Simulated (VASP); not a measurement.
# GaSb (I-4m2) in VASP: a series of runs, part 2 of 2

VASP 6.6.1. Earlier steps stand in the parts before.

## (3) Single point, PBEsol

File INCAR:

```
SYSTEM = GaSb
PREC = Accurate
ENCUT = 400
EDIFF = 1E-6
ISMEAR = -1
SIGMA = 0.05
LREAL = .FALSE.
LASPH = .TRUE.
NELM = 120
ALGO = Normal
ISIF = 2
LWAVE = .FALSE.
LCHARG = .FALSE.
GGA = PS
NBANDS = 26
GGA_COMPAT = .FALSE.
```

File KPOINTS:

```
Automatic mesh
0
G
  6 6 4
  0 0 0
```

File POSCAR:

```
GaSb
1.0
    3.0566970000      3.0566970000      0.0000000000
   -3.0566970000      3.0566970000      0.0000000000
    0.0000000000      0.0000000000      6.0983918760
Ga Sb
2 2
Direct
    0.0000000000      0.0000000000      0.0000000000
    0.5000000000      0.5000000000      0.5000000000
    0.5000000000      0.0000000000      0.2500000000
    0.0000000000      0.5000000000      0.7500000000
```

Potentials or basis: VASP PAW PBE potentials, release 64 (Ga_d, Sb).

Launch:

```bash
$ cat potpaw_PBE.64/Ga_d/POTCAR potpaw_PBE.64/Sb/POTCAR > POTCAR
$ mpirun -np 1 vasp_std > vasp.out
```

OUTCAR:

```text
SYSTEM = GaSb
   PREC = Accurate
   ENCUT = 400
   EDIFF = 1E-6
   ISMEAR = -1
   LREAL = .FALSE.
   LASPH = .TRUE.
   NELM = 120
   ISIF = 2
   GGA = PS

 ion  position               nearest neighbor table
   1  0.000  0.000  0.000-   3 2.65   4 2.65   4 2.65   3 2.65
   2  0.500  0.500  0.500-   3 2.65   4 2.65   3 2.65   4 2.65
   3  0.500  0.000  0.250-   1 2.65   2 2.65   2 2.65   1 2.65
   4  0.000  0.500  0.750-   1 2.65   2 2.65   1 2.65   2 2.65

  LATTYP: Found a simple tetragonal cell.
 ALAT       =     4.3228223535
 C/A-ratio  =     1.4107431158

  Lattice vectors:

 A1 = (   3.0566970000,   3.0566970000,   0.0000000000)
 A2 = (  -3.0566970000,   3.0566970000,   0.0000000000)
 A3 = (   0.0000000000,   0.0000000000,   6.0983918760)

Analysis of symmetry for initial positions (statically):
=====================================================================
 Subroutine PRICEL returns following result:

  LATTYP: Found a body centered tetragonal cell.
 ALAT       =     4.3228223535
 C/A-ratio  =     1.4107431158

  Lattice vectors:

 A1 = (   0.0000000000,  -3.0566970000,  -3.0491959380)
 A2 = (   0.0000000000,   3.0566970000,  -3.0491959380)
 A3 = (   3.0566970000,   0.0000000000,   3.0491959380)

   2 primitive cells build up your supercell.

 Routine SETGRP: Setting up the symmetry group for a
 simple tetragonal supercell.

 Subroutine GETGRP returns: Found  8 space group operations
 (whereof  8 operations were pure point group operations)
 out of a pool of 16 trial point group operations.

The static configuration has the point symmetry D_2d.

Analysis of symmetry for dynamics (positions and initial velocities):
=====================================================================
 Subroutine PRICEL returns following result:

  LATTYP: Found a body centered tetragonal cell.
 ALAT       =     4.3228223535
 C/A-ratio  =     1.4107431158

  Lattice vectors:

 A1 = (   0.0000000000,  -3.0566970000,  -3.0491959380)
 A2 = (   0.0000000000,   3.0566970000,  -3.0491959380)
 A3 = (   3.0566970000,   0.0000000000,   3.0491959380)

   2 primitive cells build up your supercell.

 Routine SETGRP: Setting up the symmetry group for a
 simple tetragonal supercell.

 Subroutine GETGRP returns: Found  8 space group operations
 (whereof  8 operations were pure point group operations)
 out of a pool of 16 trial point group operations.

The dynamic configuration has the point symmetry D_2d.

 Subroutine INISYM returns: Found  8 space group operations
 (whereof  8 operations are pure point group operations),
 and found     2 'primitive' translations

----------------------------------------------------------------------------------------

                                     Primitive cell

  volume of cell :      56.9797

  direct lattice vectors                    reciprocal lattice vectors
     0.000000000 -3.056697000 -3.049195938     0.163575258 -0.163575258 -0.163977655
     0.000000000  3.056697000 -3.049195938     0.163575258  0.163575258 -0.163977655
     3.056697000  0.000000000  3.049195938     0.327150516  0.000000000  0.000000000

  length of vectors
[... 31 lines left out ...]

 Subroutine IBZKPT returns following result:
 ===========================================

 Found     30 irreducible k-points:

 Following reciprocal coordinates:
            Coordinates               Weight
  0.000000  0.000000  0.000000      1.000000
  0.166667  0.000000  0.000000      4.000000
  0.333333  0.000000  0.000000      4.000000
  0.500000  0.000000  0.000000      2.000000
  0.166667  0.166667  0.000000      4.000000
  0.333333  0.166667  0.000000      8.000000
[... 16 lines left out ...]
  0.333333  0.000000  0.500000      4.000000
  0.500000  0.000000  0.500000      2.000000
 [... further k-points ...]
   k-points           NKPTS =     30   k-points in BZ     NKDIM =     30   number of bands    NBANDS=     26
   number of dos      NEDOS =    301   number of ions     NIONS =      4
   total plane-waves  NPLWV =  31360
   dimension x,y,z NGX =    28 NGY =   28 NGZ =   40
   dimension x,y,z NGXF=    56 NGYF=   56 NGZF=   80
   ions per type =               2   2
   NGX,Y,Z   is equivalent  to a cutoff of  10.77, 10.77, 10.90 a.u.
   NGXF,Y,Z  is equivalent  to a cutoff of  21.54, 21.54, 21.81 a.u.
 SYSTEM =  GaSb
   PREC   = accura    normal or accurate (medium, high low for compatibility)
   ISTART =      0    job   : 0-new  1-cont  2-samecut
   ICHARG =      2    charge: 1-file 2-atom 10-const
   ISPIN  =      1    spin polarized calculation?
   LNONCOLLINEAR =      F non collinear calculations
   LSORBIT =      F    spin-orbit coupling
   LASPH  =      T    aspherical Exc in radial PAW
   ENCUT  =  400.0 eV  29.40 Ry    5.42 a.u.   7.05  7.05  9.94*2*pi/ulx,y,z
   NELM   =    120;   NELMIN=  2; NELMDL= -5     # of ELM steps
   EDIFF  = 0.1E-05   stopping-criterion for ELM
   LREAL  =      F    real-space projection
   EDIFFG = 0.1E-04   stopping-criterion for IOM
   NSW    =      0    number of steps for IOM
   IBRION =     -1    ionic relax: 0-MD 1-quasi-New 2-CG
   NFREE  =      0    steps in history (QN), initial steepest desc. (CG)
   ISIF   =      2    stress and relaxation
   ISYM   =      2    0-nonsym 1-usesym 2-fastsym
   POTIM  = 0.5000    time-step for ionic-motion
   TEBEG  =    0.0;   TEEND  =   0.0 temperature during run
   PSTRESS=    0.0 pullay stress
   NELECT =      36.0000    total number of electrons
   NUPDOWN=      -1.0000    fix difference up-down
   EMIN   =  10.00;   EMAX   =-10.00  energy-range for DOS
   EFERMI =   0.00;   METHOD = LEGACY
   ISMEAR =    -1;   SIGMA  =   0.05  broadening in eV -4-tet -1-fermi 0-gaus
   EFERMI_NEDOS =   21; number of points for ismear=-14 and -15
   IALGO  =     38    algorithm
   IMIX   =      4    mixing-type and parameters
     AMIX     =   0.40;   BMIX     =  1.00
     AMIX_MAG =   1.60;   BMIX_MAG =  1.00
  volume/ion in A,a.u.               =      28.49       192.26
  Fermi-wavevector in a.u.,A,eV,Ry     =   1.114959  2.106967 16.913864  1.243134
  Thomas-Fermi vector in A             =   2.251559
   LORBIT       =      0    0 simple, 1 ext, 2 COOP (PROOUT), +10 PAW based schemes
   GGA     = PS    functional components
   LHFCALC =     F    Hartree Fock is set to
   AEXX    =    0.0000 exact exchange contribution
   IVDW    =     0    specifies the selected vdW correction
   LEPSILON=     F    determine dielectric tensor
   LRPA    =     F    only Hartree local field effects (RPA)
 non-spin polarized calculation
  energy-cutoff  :      400.00
  volume of cell :      113.96
 maximum number of plane-waves:      2112
   NGX = 15   NGY = 15   NGZ = 19

 number of electron      36.0000041 magnetization

 Free energy of the ion-electron system (eV)
  ---------------------------------------------------
  ext. energy  EPLUGINS =         0.00000000
  ---------------------------------------------------
  free energy    TOTEN  =       -16.28524298 eV

  energy without entropy =      -16.28342853  energy(sigma->0) =      -16.28433576

 E-fermi :   4.8464     XC(G=0):  -9.2861

 val. band max:        4.8041372503   @ k =   0.0000   0.0000   0.0000
 cond. band min:       5.1364879839   @ k =   0.5000   0.0000   0.5000
 fundamental gap:      0.3323507336
 Fermi energy:         4.8463570814

 k-point     1 :       0.0000    0.0000    0.0000
  band No.  band energies     occupation
      1     -10.2700      2.00000
      2     -10.2247      2.00000
      3     -10.2247      2.00000
      4     -10.2232      2.00000
      5     -10.1995      2.00000
      6     -10.1995      2.00000
[... 685 lines left out ...]
     25      11.0957      0.00000
     26      11.0957      0.00000

 [... further k-points ...]

------------------------ aborting loop because EDIFF is reached ----------------------------------------

  FORCE on cell =-STRESS in cart. coord.  units (eV):
  Direction    XX          YY          ZZ          XY          YZ          ZX
  --------------------------------------------------------------------------------------
  -------------------------------------------------------------------------------------
  Total        0.0637102      0.0637102     -0.0364971      0.0000000      0.0000000      0.0000000
  in kB        0.8957140      0.8957140     -0.5131196      0.0000000      0.0000000      0.0000000
  external PRESSURE =       0.4261028 kB  Pullay stress =       0.0000000 kB

 VOLUME and BASIS-vectors are now :
 -----------------------------------------------------------------------------
  energy-cutoff  :      400.00
  volume of cell :      113.96
      direct lattice vectors                 reciprocal lattice vectors
     3.056697000  3.056697000  0.000000000     0.163575258  0.163575258  0.000000000
    -3.056697000  3.056697000  0.000000000    -0.163575258  0.163575258  0.000000000
     0.000000000  0.000000000  6.098391876     0.000000000  0.000000000  0.163977655

 POSITION                                       TOTAL-FORCE (eV/Angst)
 -----------------------------------------------------------------------------------
      0.00000      0.00000      0.00000         0.000000      0.000000      0.000000
      0.00000      3.05670      3.04920         0.000000      0.000000     -0.000000
      1.52835      1.52835      1.52460        -0.000000     -0.000000      0.000000
     -1.52835      1.52835      4.57379        -0.000000     -0.000000      0.000000
 -----------------------------------------------------------------------------------
    total drift:                               -0.000000      0.000000      0.000000

  FREE ENERGIE OF THE ION-ELECTRON SYSTEM (eV)
  ---------------------------------------------------
  free  energy   TOTEN  =       -16.2852429803 eV

  energy  without entropy=      -16.2834285332  energy(sigma->0) =      -16.28433576
```

OSZICAR:

```text
N       E                     dE             d eps       ncg     rms          rms(c)
DAV:   1     0.201056086045E+03    0.20106E+03   -0.14479E+04  1568   0.148E+03
DAV:   2     0.542232269310E+01   -0.19563E+03   -0.18948E+03  1744   0.341E+02
DAV:   3    -0.158903629299E+02   -0.21313E+02   -0.21124E+02  1926   0.104E+02
DAV:   4    -0.164707365946E+02   -0.58037E+00   -0.57909E+00  1756   0.184E+01
DAV:   5    -0.164871221100E+02   -0.16386E-01   -0.16381E-01  2100   0.293E+00    0.451E+00
DAV:   6    -0.163367174491E+02    0.15040E+00   -0.19723E-01  2096   0.609E+00    0.261E+00
DAV:   7    -0.162842551026E+02    0.52462E-01   -0.11270E-01  1840   0.240E+00    0.468E-01
DAV:   8    -0.162847327733E+02   -0.47767E-03   -0.17553E-02  1810   0.150E+00    0.123E-01
DAV:   9    -0.162851756210E+02   -0.44285E-03   -0.13835E-03  1792   0.370E-01    0.364E-02
DAV:  10    -0.162852274964E+02   -0.51875E-04   -0.25144E-04  1880   0.195E-01    0.120E-02
DAV:  11    -0.162852401550E+02   -0.12659E-04   -0.36616E-05  2170   0.475E-02    0.457E-03
DAV:  12    -0.162852429508E+02   -0.27958E-05   -0.53334E-06  1490   0.128E-02    0.133E-03
DAV:  13    -0.162852429803E+02   -0.29445E-07   -0.17568E-07   954   0.283E-03
   1 F= -.16285243E+02 E0= -.16284336E+02  d E =-.181445E-02
```

stdout:

```text
POSCAR found type information on POSCAR GaSb
 POSCAR found :  2 types and       4 ions
 scaLAPACK will be used
 -----------------------------------------------------------------------------
|                                                                             |
|                                                                             |
|     You enforced a specific xc type in the INCAR file but a different       |
|     I HOPE YOU KNOW WHAT YOU ARE DOING!                                     |
|                                                                             |
 -----------------------------------------------------------------------------

 LDA part: xc-table for (Slater+PW92), standard interpolation
 POSCAR, INCAR and KPOINTS ok, starting setup
 FFT: planning ... GRIDC
 FFT: planning ... GRID_SOFT
 FFT: planning ... GRID
 WAVECAR not read
 entering main loop
```

It took 35 s on 1 thread of Intel Xeon 8481C, shared host; peak memory 0.2 GiB.

What came out:

- Free energy: -16.2852 eV
- Pressure: 0.0 GPa
- Band gap on the k mesh: 0.02 eV

Caveat: semilocal functionals underestimate gaps, and a narrow one can read as zero; the PAW data sets were made with another functional, which shifts forces and pressure a little; spin-orbit coupling is left out, which moves the levels of the heavy elements.

The gap in the log of VASP goes by the Fermi energy; the results here count the filled bands.